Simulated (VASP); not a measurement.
A run of VASP 6.6.1:

The input POSCAR:

```
Tl
1.0
    3.5390101918      0.0000000000      0.0000000000
   -1.7695050959      3.0648727304      0.0000000000
    0.0000000000      0.0000000000      5.5624920705
Tl
2
Direct
    0.3333333333      0.6666666667      0.2500000000
    0.6666666667      0.3333333333      0.7500000000
```

The input INCAR.step1:

```
  PREC = Accurate
  ENCUT = 520
  ISMEAR = -1
  SIGMA = 0.1
  LREAL = F
  LASPH = T
  NELM = 100
  NBANDS = 20
  GGA = PE
  ALGO = Normal
  EDIFF = 1E-4
  LWAVE = T
  LCHARG = F
```

Contents of INCAR.step2:

```
  PREC = Accurate
  ENCUT = 520
  EDIFF = 1E-7
  ISMEAR = -1
  SIGMA = 0.1
  LREAL = F
  LASPH = T
  NELM = 100
  ALGO = Normal
  ISIF = 2
  LWAVE = F
  LCHARG = F
  METAGGA = R2SCAN
  LMIXTAU = T
  NBANDS = 20
  ISTART = 1
```

File KPOINTS:

```
Automatic mesh
0
Gamma
  5 5 3
```

Potentials or basis: VASP PAW PBE potentials, release 64 (Tl_d).

Run with:

```console
$ cat potpaw_PBE.64/Tl_d/POTCAR > POTCAR
$ cp INCAR.step1 INCAR
$ mpirun -np 1 vasp_std > vasp.out
$ cp INCAR.step2 INCAR
$ mpirun -np 1 vasp_std > vasp.out
```

Hardware: 1 thread of Intel Xeon 8481C, with other jobs on the host.

Question: How long does it take, and how much memory?

Answer: Wall time 51 s on 1 thread of Intel Xeon 8481C, on a shared host, peak memory 0.19 GiB. Counts: k points 10.
